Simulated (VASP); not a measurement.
# ZrSe2 (P-3m1) in VASP: single point with PBE0

Aim: the single point of ZrSe2 with PBE0.

Program: VASP 6.6.1. These are calculated values, not measurements. Logs are shortened: lines on timing, memory, paths and dates and some standing lists are left out, and cuts for length are marked.

**Experimental background.**

“Stress-Tuned Optical Transitions in Layered 1T-MX2 (M= Hf, Zr, Sn; X= S, Se) Crystals”, 2022, arxiv:2210.12074 quotes, for a bulk crystal of ZrSe2: band gap 1.2 eV (indirect).

The runs below are set against these values where they give the same quantity.

**1. The cell of the first run**

It takes space group P-3m1 (No. 164, trigonal). Conventional cell: a = 3.789 Å, b = 3.789 Å, c = 6.181 Å, α = 90.00°, β = 90.00°, γ = 120.00°. Zr (site symmetry -3m) has 6 Se at 2.69 Å within 3.5 Å. Se (site symmetry 3m) has 3 Zr at 2.69 Å within 3.5 Å.

**2. Single point, PBE0**

The input, POSCAR:

```
ZrSe2
1.0
    3.7893855164      0.0000000000      0.0000000000
   -1.8946927582      3.2817041220      0.0000000000
    0.0000000000      0.0000000000      6.1806783696
Zr Se
1 2
Direct
    0.0000000000      0.0000000000      0.0000000000
    0.3333333333      0.6666666667      0.2537453272
    0.6666666667      0.3333333333      0.7462546728
```

The input, INCAR.step1:

```
PREC = Accurate
ENCUT = 400
EDIFF = 1E-5
ISMEAR = 0
SIGMA = 0.01
LREAL = F
LASPH = T
NELM = 120
ALGO = Normal
ISIF = 2
LWAVE = T
LCHARG = F
NBANDS = 19
GGA = PE
GGA_COMPAT = F
```

The input, INCAR.step2:

```
PREC = Accurate
ENCUT = 400
EDIFF = 1E-6
ISMEAR = 0
SIGMA = 0.01
LREAL = F
LASPH = T
NELM = 120
ALGO = Normal
ISIF = 2
LWAVE = F
LCHARG = F
GGA = PE
LHFCALC = T
AEXX = 0.25
PRECFOCK = Normal
NBANDS = 19
ISTART = 1
GGA_COMPAT = F
```

The input, KPOINTS:

```
Automatic mesh
0
Gamma
  6 6 4
```

Potentials or basis: VASP PAW PBE potentials, release 64 (Zr_sv, Se).

Run with:

```sh
> cat potpaw_PBE.64/Zr_sv/POTCAR potpaw_PBE.64/Se/POTCAR > POTCAR
> cp INCAR.step1 INCAR
> mpirun -np 1 vasp_std > vasp.out
> cp INCAR.step2 INCAR
> mpirun -np 1 vasp_std > vasp.out
```

OUTCAR:

```text
PREC = Accurate
   ENCUT = 400
   EDIFF = 1E-6
   ISMEAR = 0
   LREAL = F
   LASPH = T
   NELM = 120
   ISIF = 2
   GGA = PE
   LHFCALC = T
   AEXX = 0.25
   PRECFOCK = Normal
   ISTART = 1

 ion  position               nearest neighbor table
   1  0.000  0.000  0.000-   2 2.69   3 2.69   3 2.69   2 2.69   3 2.69   2 2.69
   2  0.333  0.667  0.254-   1 2.69   1 2.69   1 2.69
   3  0.667  0.333  0.746-   1 2.69   1 2.69   1 2.69

  LATTYP: Found a hexagonal cell.
 ALAT       =     3.7893855164
 C/A-ratio  =     1.6310502964

  Lattice vectors:

 A1 = (   3.7893855164,   0.0000000000,   0.0000000000)
 A2 = (  -1.8946927582,   3.2817041220,   0.0000000000)
 A3 = (   0.0000000000,   0.0000000000,   6.1806783696)

Analysis of symmetry for initial positions (statically):
=====================================================================
 Subroutine PRICEL returns:
 Original cell was already a primitive cell.

 Routine SETGRP: Setting up the symmetry group for a
 hexagonal supercell.

 Subroutine GETGRP returns: Found 12 space group operations
 (whereof 12 operations were pure point group operations)
 out of a pool of 24 trial point group operations.

The static configuration has the point symmetry D_3d.

Analysis of symmetry for dynamics (positions and initial velocities):
=====================================================================
 Subroutine PRICEL returns:
 Original cell was already a primitive cell.

 Routine SETGRP: Setting up the symmetry group for a
 hexagonal supercell.

 Subroutine GETGRP returns: Found 12 space group operations
 (whereof 12 operations were pure point group operations)
 out of a pool of 24 trial point group operations.

The dynamic configuration has the point symmetry D_3d.

 Subroutine INISYM returns: Found 12 space group operations
 (whereof 12 operations are pure point group operations),
 and found     1 'primitive' translations

----------------------------------------------------------------------------------------

                                     Primitive cell

  volume of cell :      76.8607

  direct lattice vectors                    reciprocal lattice vectors
     3.789385516  0.000000000  0.000000000     0.263895029  0.152359866  0.000000000
    -1.894692758  3.281704122  0.000000000     0.000000000  0.304719732  0.000000000
     0.000000000  0.000000000  6.180678370     0.000000000  0.000000000  0.161794538

  length of vectors
     3.789385516  3.789385516  6.180678370     0.304719732  0.304719732  0.161794538

  position of ions in fractional coordinates (direct lattice)
     0.000000000  0.000000000  0.000000000
     0.333333333  0.666666667  0.253745327
     0.666666667  0.333333333  0.746254673

  ion indices of the primitive-cell ions
   primitive index   ion index
                 1           1
                 2           2
                 3           3

----------------------------------------------------------------------------------------

 KPOINTS: Automatic mesh

Automatic generation of k-mesh.
 Grid dimensions read from file:
 generate k-points for:    6    6    4

 Generating k-lattice:

  Cartesian coordinates                     Fractional coordinates (reciprocal lattice)
     0.043982505  0.025393311  0.000000000     0.166666667 -0.000000000  0.000000000
     0.000000000  0.050786622  0.000000000     0.000000000  0.166666667  0.000000000
     0.000000000  0.000000000  0.040448634     0.000000000  0.000000000  0.250000000

  Length of vectors
     0.050786622  0.050786622  0.040448634

  Shift w.r.t. Gamma in fractional coordinates (k-lattice)
     0.000000000  0.000000000  0.000000000

 Subroutine IBZKPT returns following result:
 ===========================================

 Found     24 irreducible k-points:

 Following reciprocal coordinates:
            Coordinates               Weight
  0.000000  0.000000  0.000000      1.000000
  0.166667  0.000000  0.000000      6.000000
  0.333333  0.000000  0.000000      6.000000
  0.500000  0.000000  0.000000      3.000000
  0.166667  0.166667  0.000000      6.000000
  0.333333  0.166667  0.000000     12.000000
[... 16 lines left out ...]
  0.333333  0.166667  0.500000     12.000000
  0.333333  0.333333  0.500000      2.000000
   k-points           NKPTS =     24   k-points in BZ     NKDIM =    144   number of bands    NBANDS=     19
   number of dos      NEDOS =    301   number of ions     NIONS =      3
   total plane-waves  NPLWV =  31360
   dimension x,y,z NGX =    28 NGY =   28 NGZ =   40
   dimension x,y,z NGXF=    56 NGYF=   56 NGZF=   80
   ions per type =               1   2
   NGX,Y,Z   is equivalent  to a cutoff of  12.28, 12.28, 10.76 a.u.
   NGXF,Y,Z  is equivalent  to a cutoff of  24.57, 24.57, 21.52 a.u.
 SYSTEM =  unknown system
   PREC   = accura    normal or accurate (medium, high low for compatibility)
   ISTART =      1    job   : 0-new  1-cont  2-samecut
   ICHARG =      0    charge: 1-file 2-atom 10-const
   ISPIN  =      1    spin polarized calculation?
   LNONCOLLINEAR =      F non collinear calculations
   LSORBIT =      F    spin-orbit coupling
   LASPH  =      T    aspherical Exc in radial PAW
   ENCUT  =  400.0 eV  29.40 Ry    5.42 a.u.   6.18  6.18 10.08*2*pi/ulx,y,z
   NELM   =    120;   NELMIN=  2; NELMDL=  0     # of ELM steps
   EDIFF  = 0.1E-05   stopping-criterion for ELM
   LREAL  =      F    real-space projection
   EDIFFG = 0.1E-04   stopping-criterion for IOM
   NSW    =      0    number of steps for IOM
   IBRION =     -1    ionic relax: 0-MD 1-quasi-New 2-CG
   NFREE  =      0    steps in history (QN), initial steepest desc. (CG)
   ISIF   =      2    stress and relaxation
   ISYM   =      3    0-nonsym 1-usesym 2-fastsym
   POTIM  = 0.5000    time-step for ionic-motion
   TEBEG  =    0.0;   TEEND  =   0.0 temperature during run
   PSTRESS=    0.0 pullay stress
   NELECT =      24.0000    total number of electrons
   NUPDOWN=      -1.0000    fix difference up-down
   EMIN   =  10.00;   EMAX   =-10.00  energy-range for DOS
   EFERMI =   0.00;   METHOD = LEGACY
   ISMEAR =     0;   SIGMA  =   0.01  broadening in eV -4-tet -1-fermi 0-gaus
   EFERMI_NEDOS =   21; number of points for ismear=-14 and -15
   IALGO  =     38    algorithm
   IMIX   =      1    mixing-type and parameters
     AMIX     =   0.40;   BMIX     =  1.00
     AMIX_MAG =   1.60;   BMIX_MAG =  1.00
  volume/ion in A,a.u.               =      25.62       172.89
  Fermi-wavevector in a.u.,A,eV,Ry     =   1.110650  2.098824 16.783370  1.233543
  Thomas-Fermi vector in A             =   2.247204
   LORBIT       =      0    0 simple, 1 ext, 2 COOP (PROOUT), +10 PAW based schemes
   GGA     = PE    functional components
   LHFCALC =     T    Hartree Fock is set to
   PRECFOCK=normal    Normal, Fast or Accurate (Low or Medium for compatibility)
   ENCUT4O =  -1.0   cutoff for four orbital integrals eV
   NKREDX  =     1    reduce k-point grid by
   NKREDY  =     1    reduce k-point grid by
   NKREDZ  =     1    reduce k-point grid by
   AEXX    =    0.2500 exact exchange contribution
   HFSCREEN=    0.0000 screening length (either q_TF or 0.3 A-1)
   HFSCREENC=   0.0000 screening length for correlation (either q_TF or 0.3 A-1)
   ENCUTFOCK=  -1.0 apply spherical cutoff to Coloumb kernel
   IVDW    =     0    specifies the selected vdW correction
   LEPSILON=     F    determine dielectric tensor
   LRPA    =     F    only Hartree local field effects (RPA)
 non-spin polarized calculation
 Gauss-broadening in eV      SIGMA  =   0.01
  energy-cutoff  :      400.00
  volume of cell :       76.86
 maximum number of plane-waves:      1412
 NGX is ok and might be reduce to    28

 number of electron      24.0000000 magnetization

 Free energy of the ion-electron system (eV)
  ---------------------------------------------------
  ext. energy  EPLUGINS =         0.00000000
  ---------------------------------------------------
  free energy    TOTEN  =       -25.39020668 eV

  energy without entropy =      -25.39020668  energy(sigma->0) =      -25.39020668

 E-fermi :   3.6442     XC(G=0):  -7.5111

 val. band max:        3.5565229121   @ k =   0.0000   0.0000   0.0000
 cond. band min:       5.1867518818   @ k =   0.5000   0.0000   0.5000
 fundamental gap:      1.6302289697
 Fermi energy:         3.6441813389

 k-point     1 :       0.0000    0.0000    0.0000
  band No.  band energies     occupation
      1     -49.6232      2.00000
      2     -26.2628      2.00000
      3     -26.1273      2.00000
      4     -26.1273      2.00000
      5     -11.0789      2.00000
      6      -9.6417      2.00000
[... 11 lines left out ...]
     18       9.8666      0.00000
     19      10.0386      0.00000

 k-point     2 :       0.1667    0.0000    0.0000
  band No.  band energies     occupation
      1     -49.6196      2.00000
      2     -26.2506      2.00000
      3     -26.1838      2.00000
      4     -26.1398      2.00000
      5     -10.8042      2.00000
      6      -9.6675      2.00000
[... 11 lines left out ...]
     18      11.2210      0.00000
     19      11.8624      0.00000

 k-point     3 :       0.3333    0.0000    0.0000
  band No.  band energies     occupation
      1     -49.6124      2.00000
      2     -26.2957      2.00000
      3     -26.2252      2.00000
      4     -26.1643      2.00000
      5     -10.2026      2.00000
      6      -9.7032      2.00000
[... 11 lines left out ...]
     18      11.8141      0.00000
     19      12.4112      0.00000

 k-point     4 :       0.5000    0.0000    0.0000
  band No.  band energies     occupation
      1     -49.6087      2.00000
      2     -26.3505      2.00000
      3     -26.2127      2.00000
      4     -26.1764      2.00000
      5      -9.9333      2.00000
      6      -9.6388      2.00000
[... 11 lines left out ...]
     18      10.9271      0.00000
     19      12.4573      0.00000

 k-point     5 :       0.1667    0.1667    0.0000
  band No.  band energies     occupation
      1     -49.6142      2.00000
      2     -26.2569      2.00000
      3     -26.2324      2.00000
      4     -26.1689      2.00000
      5     -10.3548      2.00000
      6      -9.7033      2.00000
[... 11 lines left out ...]
     18      12.8505      0.00000
     19      13.4191      0.00000

 k-point     6 :       0.3333    0.1667    0.0000
  band No.  band energies     occupation
      1     -49.6087      2.00000
      2     -26.3213      2.00000
      3     -26.2143      2.00000
      4     -26.2053      2.00000
      5      -9.8803      2.00000
      6      -9.6952      2.00000
[... 11 lines left out ...]
     18      12.0189      0.00000
     19      12.7046      0.00000

 k-point     7 :       0.3333    0.3333    0.0000
  band No.  band energies     occupation
      1     -49.6069      2.00000
      2     -26.2807      2.00000
      3     -26.2807      2.00000
      4     -26.2078      2.00000
      5      -9.6981      2.00000
      6      -9.6981      2.00000
[... 11 lines left out ...]
     18      11.6049      0.00000
     19      14.2019      0.00000

 k-point     8 :       0.0000    0.0000    0.2500
  band No.  band energies     occupation
      1     -49.6232      2.00000
      2     -26.2629      2.00000
      3     -26.1273      2.00000
      4     -26.1273      2.00000
      5     -10.9503      2.00000
      6      -9.8410      2.00000
[... 256 lines left out ...]
 k-point    20 :       0.3333    0.0000    0.5000
  band No.  band energies     occupation
      1     -49.6124      2.00000
      2     -26.2956      2.00000
      3     -26.2251      2.00000
      4     -26.1645      2.00000
      5     -10.0980      2.00000
      6      -9.8131      2.00000
[... 11 lines left out ...]
     18      11.0325      0.00000
     19      11.7345      0.00000

 k-point    21 :       0.5000    0.0000    0.5000
  band No.  band energies     occupation
      1     -49.6087      2.00000
      2     -26.3501      2.00000
      3     -26.2125      2.00000
      4     -26.1767      2.00000
      5     -10.0464      2.00000
      6      -9.4995      2.00000
[... 11 lines left out ...]
     18      10.5535      0.00000
     19      11.5622      0.00000

 k-point    22 :       0.1667    0.1667    0.5000
  band No.  band energies     occupation
      1     -49.6142      2.00000
      2     -26.2569      2.00000
      3     -26.2324      2.00000
      4     -26.1689      2.00000
      5     -10.0935      2.00000
      6      -9.9922      2.00000
[... 11 lines left out ...]
     18      12.6043      0.00000
     19      13.0446      0.00000

 k-point    23 :       0.3333    0.1667    0.5000
  band No.  band energies     occupation
      1     -49.6088      2.00000
      2     -26.3210      2.00000
      3     -26.2142      2.00000
      4     -26.2052      2.00000
      5      -9.9350      2.00000
      6      -9.6318      2.00000
[... 11 lines left out ...]
     18      11.3998      0.00000
     19      12.2637      0.00000

 k-point    24 :       0.3333    0.3333    0.5000
  band No.  band energies     occupation
      1     -49.6070      2.00000
      2     -26.2804      2.00000
      3     -26.2804      2.00000
      4     -26.2076      2.00000
      5      -9.7007      2.00000
      6      -9.7007      2.00000
[... 11 lines left out ...]
     18      12.7343      0.00000
     19      12.7343      0.00000

------------------------ aborting loop because EDIFF is reached ----------------------------------------

  FORCE on cell =-STRESS in cart. coord.  units (eV):
  Direction    XX          YY          ZZ          XY          YZ          ZX
  --------------------------------------------------------------------------------------
  -------------------------------------------------------------------------------------
  Total       -0.0391164     -0.0391164      0.2036519      0.0000000      0.0000000      0.0000000
  in kB       -0.8153891     -0.8153891      4.2451658      0.0000000      0.0000000      0.0000000
  external PRESSURE =       0.8714625 kB  Pullay stress =       0.0000000 kB

 VOLUME and BASIS-vectors are now :
 -----------------------------------------------------------------------------
  energy-cutoff  :      400.00
  volume of cell :       76.86
      direct lattice vectors                 reciprocal lattice vectors
     3.789385516  0.000000000  0.000000000     0.263895029  0.152359866  0.000000000
    -1.894692758  3.281704122  0.000000000     0.000000000  0.304719732  0.000000000
     0.000000000  0.000000000  6.180678370     0.000000000  0.000000000  0.161794538

 POSITION                                       TOTAL-FORCE (eV/Angst)
 -----------------------------------------------------------------------------------
      0.00000      0.00000      0.00000        -0.000000     -0.000000      0.000000
     -0.00000      2.18780      1.56832         0.000000     -0.000000     -0.148410
      1.89469      1.09390      4.61236        -0.000000      0.000000      0.148410
 -----------------------------------------------------------------------------------
    total drift:                                0.000000     -0.000000      0.000000

  FREE ENERGIE OF THE ION-ELECTRON SYSTEM (eV)
  ---------------------------------------------------
  free  energy   TOTEN  =       -25.3902066825 eV

  energy  without entropy=      -25.3902066825  energy(sigma->0) =      -25.39020668
```

It took 59 min on 1 thread of Intel Xeon Platinum 8488C (Sapphire Rapids), shared host; peak memory 0.2 GiB.

What came out:

```
Free energy            : -25.3902 eV
Pressure               : 0.1 GPa
Largest force          : 0.148 eV/Å
Band gap on the k mesh : 1.63 eV (least direct gap 2.47 eV)
```

Forces on the atoms (eV/Å):
```
Zr   0.000  0.000  0.000
Se   0.000  0.000 -0.148
Se   0.000  0.000  0.148
```

Caveat: the PAW data sets were made with another functional, which shifts forces and pressure a little; this functional lacks dispersion, which binds layers or chains, so the pressure and a relaxed spacing across them are unreliable.

**3. Against experiment**

Step 2. Against the measured gap of ZrSe2, 1.2 eV (indirect; quoted in “Stress-Tuned Optical Transitions in Layered 1T-MX2 (M= Hf, Zr, Sn; X= S, Se) Crystals”, 2022, arxiv:2210.12074), the calculated 1.63 eV is off by +0.43 eV. Spin-orbit coupling on Se, Zr is left out. The value is that of PBE0 on a finite k mesh, which can miss the band edges, without temperature or zero-point motion.
